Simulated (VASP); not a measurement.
# Al3GaAs4 (Pmm2) in VASP: single point with PBE

Aim: the single point of Al3GaAs4 with PBE.

Program: VASP 6.6.1. These are calculated values, not measurements. Logs are shortened: lines on timing, memory, paths and dates and some standing lists are left out, and cuts for length are marked.

### Step 1. The cell of the first run

The structure is orthorhombic, space group Pmm2 (No. 25). The conventional cell has a = 4.055 Å, b = 8.110 Å, c = 5.729 Å, α = 90.00°, β = 90.00°, γ = 90.00°. Al (site symmetry m) has 4 As at 2.48 Å within 3.3 Å. Al (site symmetry mm2) has 4 As at 2.48 Å within 3.3 Å. Ga (site symmetry mm2) has 4 As at 2.49 Å within 3.3 Å. As (site symmetry mm2) has 2 Al at 2.48 Å and 2 Ga at 2.49 Å within 3.3 Å. As (site symmetry m) has 3 Al at 2.48 Å and 1 Ga at 2.49 Å within 3.3 Å. Within 3.3 Å of As (site symmetry mm2) lie 4 Al at 2.48 Å.

### Step 2. Single point, PBE

The input, INCAR:

```
PREC     = Accurate       # precision mode
ENCUT    = 500            # plane-wave cutoff, eV
EDIFF    = 1E-6           # SCF threshold, eV
ISMEAR   = 0              # smearing method
SIGMA    = 0.02           # smearing width, eV
LREAL    = False          # projectors in reciprocal space
LASPH    = True           # aspherical terms in the spheres
NELM     = 120            # most SCF steps
ALGO     = Normal         # electronic algorithm
ISIF     = 2              # what is computed and relaxed
LWAVE    = False          # write WAVECAR
LCHARG   = True           # write CHGCAR
GGA      = PE             # functional
LELF     = True           # ELF
LVHAR    = True         
NBANDS   = 31             # bands
GGA_COMPAT= False
```

The input, KPOINTS:

```
regular mesh
0
Gamma
  8 4 6
```

The input, POSCAR:

```
Al3GaAs4
1.0
    4.0552463259      0.0000000000      0.0000000000
    0.0000000000      8.1095031638      0.0000000000
    0.0000000000      0.0000000000      5.7294873657
Al Ga As
3 1 4
Direct
    0.0000000000      0.7497306251      0.9999883203
    0.0000000000      0.2502693749      0.9999883203
    0.5000000000      0.5000000000      0.4996523514
    0.5000000000      0.0000000000      0.5001578888
    0.0000000000      0.0000000000      0.2483609114
    0.5000000000      0.2507955280      0.7508670471
    0.0000000000      0.5000000000      0.2501181136
    0.5000000000      0.7492044720      0.7508670471
```

Potentials or basis: VASP PAW PBE potentials, release 64 (Al, Ga_d, As).

Command:

```console
cat potpaw_PBE.64/Al/POTCAR potpaw_PBE.64/Ga_d/POTCAR potpaw_PBE.64/As/POTCAR > POTCAR
mpirun -np 1 vasp_std > vasp.out
```

OUTCAR:

```text
PREC = Accurate
   ENCUT = 500
   EDIFF = 1E-6
   ISMEAR = 0
   LREAL = False
   LASPH = True
   NELM = 120
   ISIF = 2
   GGA = PE

 ion  position               nearest neighbor table
   1  0.000  0.750  1.000-   5 2.48   8 2.48   8 2.48   7 2.48
   2  0.000  0.250  1.000-   5 2.48   6 2.48   6 2.48   7 2.48
   3  0.500  0.500  0.500-   7 2.48   7 2.48   8 2.48   6 2.48
   4  0.500  0.000  0.500-   5 2.49   5 2.49   8 2.49   6 2.49
   5  0.000  0.000  0.248-   1 2.48   2 2.48   4 2.49   4 2.49
   6  0.500  0.251  0.751-   2 2.48   2 2.48   3 2.48   4 2.49
   7  0.000  0.500  0.250-   1 2.48   2 2.48   3 2.48   3 2.48
   8  0.500  0.749  0.751-   1 2.48   1 2.48   3 2.48   4 2.49

  LATTYP: Found a simple orthorhombic cell.
 ALAT       =     4.0552463259
 B/A-ratio  =     1.4128580375
 C/A-ratio  =     1.9997559981

  Lattice vectors:

 A1 = (  -4.0552463259,   0.0000000000,   0.0000000000)
 A2 = (   0.0000000000,   0.0000000000,   5.7294873657)
 A3 = (   0.0000000000,   8.1095031638,   0.0000000000)

Analysis of symmetry for initial positions (statically):
=====================================================================
 Subroutine PRICEL returns:
 Original cell was already a primitive cell.

 Routine SETGRP: Setting up the symmetry group for a
 simple orthorhombic supercell.

 Subroutine GETGRP returns: Found  4 space group operations
 (whereof  4 operations were pure point group operations)
 out of a pool of  8 trial point group operations.

The static configuration has the point symmetry C_2v.

Analysis of symmetry for dynamics (positions and initial velocities):
=====================================================================
 Subroutine PRICEL returns:
 Original cell was already a primitive cell.

 Routine SETGRP: Setting up the symmetry group for a
 simple orthorhombic supercell.

 Subroutine GETGRP returns: Found  4 space group operations
 (whereof  4 operations were pure point group operations)
 out of a pool of  8 trial point group operations.

The dynamic configuration has the point symmetry C_2v.

 Subroutine INISYM returns: Found  4 space group operations
 (whereof  4 operations are pure point group operations),
 and found     1 'primitive' translations

----------------------------------------------------------------------------------------

                                     Primitive cell

  volume of cell :     188.4201

  direct lattice vectors                    reciprocal lattice vectors
     4.055246326  0.000000000  0.000000000     0.246594145  0.000000000  0.000000000
     0.000000000  8.109503164  0.000000000     0.000000000  0.123312117  0.000000000
     0.000000000  0.000000000  5.729487366     0.000000000  0.000000000  0.174535685

  length of vectors
     4.055246326  8.109503164  5.729487366     0.246594145  0.123312117  0.174535685

  position of ions in fractional coordinates (direct lattice)
     0.000000000  0.749730625  0.999988320
     0.000000000  0.250269375  0.999988320
     0.500000000  0.500000000  0.499652351
     0.500000000  0.000000000  0.500157889
     0.000000000  0.000000000  0.248360911
     0.500000000  0.250795528  0.750867047
     0.000000000  0.500000000  0.250118114
     0.500000000  0.749204472  0.750867047

  ion indices of the primitive-cell ions
   primitive index   ion index
                 1           1
                 2           2
                 3           3
                 4           4
                 5           5
                 6           6
                 7           7
                 8           8

----------------------------------------------------------------------------------------

 KPOINTS: regular mesh

Automatic generation of k-mesh.
 Grid dimensions read from file:
 generate k-points for:    8    4    6

 Generating k-lattice:

  Cartesian coordinates                     Fractional coordinates (reciprocal lattice)
     0.030824268  0.000000000  0.000000000     0.125000000  0.000000000  0.000000000
     0.000000000  0.030828029  0.000000000     0.000000000  0.250000000  0.000000000
     0.000000000  0.000000000  0.029089281     0.000000000  0.000000000  0.166666667

  Length of vectors
     0.030824268  0.030828029  0.029089281

  Shift w.r.t. Gamma in fractional coordinates (k-lattice)
     0.000000000  0.000000000  0.000000000

 Subroutine IBZKPT returns following result:
 ===========================================

 Found     60 irreducible k-points:

 Following reciprocal coordinates:
            Coordinates               Weight
  0.000000  0.000000  0.000000      1.000000
  0.125000  0.000000  0.000000      2.000000
  0.250000  0.000000  0.000000      2.000000
  0.375000  0.000000  0.000000      2.000000
  0.500000  0.000000  0.000000      1.000000
  0.000000  0.250000  0.000000      2.000000
[... 16 lines left out ...]
  0.250000  0.250000  0.166667      8.000000
  0.375000  0.250000  0.166667      8.000000
 [... further k-points ...]
   k-points           NKPTS =     60   k-points in BZ     NKDIM =     60   number of bands    NBANDS=     31
   number of dos      NEDOS =    301   number of ions     NIONS =      8
   total plane-waves  NPLWV =  75600
   dimension x,y,z NGX =    30 NGY =   60 NGZ =   42
   dimension x,y,z NGXF=    60 NGYF=  120 NGZF=   84
   ions per type =               3   1   4
   NGX,Y,Z   is equivalent  to a cutoff of  12.30, 12.30, 12.19 a.u.
   NGXF,Y,Z  is equivalent  to a cutoff of  24.60, 24.60, 24.37 a.u.
 SYSTEM =  unknown system
   PREC   = accura    normal or accurate (medium, high low for compatibility)
   ISTART =      0    job   : 0-new  1-cont  2-samecut
   ICHARG =      2    charge: 1-file 2-atom 10-const
   ISPIN  =      1    spin polarized calculation?
   LNONCOLLINEAR =      F non collinear calculations
   LSORBIT =      F    spin-orbit coupling
   LASPH  =      T    aspherical Exc in radial PAW
   ENCUT  =  500.0 eV  36.75 Ry    6.06 a.u.   7.39 14.79 10.45*2*pi/ulx,y,z
   NELM   =    120;   NELMIN=  2; NELMDL= -5     # of ELM steps
   EDIFF  = 0.1E-05   stopping-criterion for ELM
   LREAL  =      F    real-space projection
   EDIFFG = 0.1E-04   stopping-criterion for IOM
   NSW    =      0    number of steps for IOM
   IBRION =     -1    ionic relax: 0-MD 1-quasi-New 2-CG
   NFREE  =      0    steps in history (QN), initial steepest desc. (CG)
   ISIF   =      2    stress and relaxation
   ISYM   =      2    0-nonsym 1-usesym 2-fastsym
   POTIM  = 0.5000    time-step for ionic-motion
   TEBEG  =    0.0;   TEEND  =   0.0 temperature during run
   PSTRESS=    0.0 pullay stress
   NELECT =      42.0000    total number of electrons
   NUPDOWN=      -1.0000    fix difference up-down
   EMIN   =  10.00;   EMAX   =-10.00  energy-range for DOS
   EFERMI =   0.00;   METHOD = LEGACY
   ISMEAR =     0;   SIGMA  =   0.02  broadening in eV -4-tet -1-fermi 0-gaus
   EFERMI_NEDOS =   21; number of points for ismear=-14 and -15
   IALGO  =     38    algorithm
   IMIX   =      4    mixing-type and parameters
     AMIX     =   0.40;   BMIX     =  1.00
     AMIX_MAG =   1.60;   BMIX_MAG =  1.00
  volume/ion in A,a.u.               =      23.55       158.94
  Fermi-wavevector in a.u.,A,eV,Ry     =   0.992618  1.875776 13.405693  0.985291
  Thomas-Fermi vector in A             =   2.124443
   LORBIT       =      0    0 simple, 1 ext, 2 COOP (PROOUT), +10 PAW based schemes
   GGA     = PE    functional components
   LHFCALC =     F    Hartree Fock is set to
   AEXX    =    0.0000 exact exchange contribution
   IVDW    =     0    specifies the selected vdW correction
   LEPSILON=     F    determine dielectric tensor
   LRPA    =     F    only Hartree local field effects (RPA)
 non-spin polarized calculation
 Gauss-broadening in eV      SIGMA  =   0.02
  energy-cutoff  :      500.00
  volume of cell :      188.42
 maximum number of plane-waves:      4838
 NGX is ok and might be reduce to    30

 number of electron      42.0000027 magnetization

 Free energy of the ion-electron system (eV)
  ---------------------------------------------------
  ext. energy  EPLUGINS =         0.00000000
  ---------------------------------------------------
  free energy    TOTEN  =       -36.42275327 eV

  energy without entropy =      -36.42275327  energy(sigma->0) =      -36.42275327

 E-fermi :   3.6858     XC(G=0):  -9.0218

 val. band max:        3.5651232080   @ k =   0.0000   0.0000   0.0000
 cond. band min:       4.8679514295   @ k =   0.0000   0.0000   0.0000
 fundamental gap:      1.3028282215
 Fermi energy:         3.6857703404

 k-point     1 :       0.0000    0.0000    0.0000
  band No.  band energies     occupation
      1     -10.9144      2.00000
      2     -10.8935      2.00000
      3     -10.8670      2.00000
      4     -10.8270      2.00000
      5     -10.8187      2.00000
      6      -8.2921      2.00000
[... 23 lines left out ...]
     30       9.2004      0.00000
     31       9.2199      0.00000

 k-point     2 :       0.1250    0.0000    0.0000
  band No.  band energies     occupation
      1     -10.9126      2.00000
      2     -10.8930      2.00000
      3     -10.8698      2.00000
      4     -10.8262      2.00000
      5     -10.8200      2.00000
      6      -8.1897      2.00000
[... 23 lines left out ...]
     30       7.9029      0.00000
     31       8.1367      0.00000

 k-point     3 :       0.2500    0.0000    0.0000
  band No.  band energies     occupation
      1     -10.9112      2.00000
      2     -10.8918      2.00000
      3     -10.8737      2.00000
      4     -10.8239      2.00000
      5     -10.8233      2.00000
      6      -7.8954      2.00000
[... 703 lines left out ...]
     30       9.0055      0.00000
     31       9.1488      0.00000

 k-point    24 :       0.3750    0.2500    0.1667
  band No.  band energies     occupation
      1     -10.9153      2.00000
      2     -10.8910      2.00000
      3     -10.8727      2.00000
      4     -10.8265      2.00000
      5     -10.8210      2.00000
      6      -7.3062      2.00000
[... 23 lines left out ...]
     30       9.1598      0.00000
     31       9.4494      0.00000

 [... further k-points ...]

------------------------ aborting loop because EDIFF is reached ----------------------------------------

  FORCE on cell =-STRESS in cart. coord.  units (eV):
  Direction    XX          YY          ZZ          XY          YZ          ZX
  --------------------------------------------------------------------------------------
  -------------------------------------------------------------------------------------
  Total        0.1794228      0.1784041      0.1885103      0.0000000      0.0000000      0.0000000
  in kB        1.5256710      1.5170088      1.6029440      0.0000000      0.0000000      0.0000000
  external PRESSURE =       1.5485413 kB  Pullay stress =       0.0000000 kB

 VOLUME and BASIS-vectors are now :
 -----------------------------------------------------------------------------
  energy-cutoff  :      500.00
  volume of cell :      188.42
      direct lattice vectors                 reciprocal lattice vectors
     4.055246326  0.000000000  0.000000000     0.246594145  0.000000000  0.000000000
     0.000000000  8.109503164  0.000000000     0.000000000  0.123312117  0.000000000
     0.000000000  0.000000000  5.729487366     0.000000000  0.000000000  0.174535685

 POSITION                                       TOTAL-FORCE (eV/Angst)
 -----------------------------------------------------------------------------------
      0.00000      6.07994      5.72942         0.000000      0.000891      0.000142
      0.00000      2.02956      5.72942        -0.000000     -0.000891      0.000142
      2.02762      4.05475      2.86275         0.000000      0.000000      0.000271
      2.02762      0.00000      2.86565         0.000000      0.000000     -0.000384
      0.00000      0.00000      1.42298         0.000000      0.000000     -0.004581
      2.02762      2.03383      4.30208         0.000000      0.001376      0.002213
      0.00000      4.05475      1.43305         0.000000      0.000000     -0.000017
      2.02762      6.07568      4.30208         0.000000     -0.001376      0.002213
 -----------------------------------------------------------------------------------
    total drift:                                0.000000      0.000000     -0.000043

  FREE ENERGIE OF THE ION-ELECTRON SYSTEM (eV)
  ---------------------------------------------------
  free  energy   TOTEN  =       -36.4227532681 eV

  energy  without entropy=      -36.4227532681  energy(sigma->0) =      -36.42275327
```

It took 9.6 min on 1 thread of Oxide Virtual Turin-like, shared host; peak memory 0.43 GiB.

Results:

| Quantity | Value |
| --- | --- |
| Free energy | -36.4228 eV |
| Pressure | 0.2 GPa |
| Largest force | 0.005 eV/Å |
| Band gap on the k mesh | 1.30 eV |

Forces on the atoms (eV/Å):
```
Al   0.000  0.001  0.000
Al   0.000 -0.001  0.000
Al   0.000  0.000  0.000
Ga   0.000  0.000  0.000
As   0.000  0.000 -0.005
As   0.000  0.001  0.002
As   0.000  0.000  0.000
As   0.000 -0.001  0.002
```

A k mesh can miss the band edges.
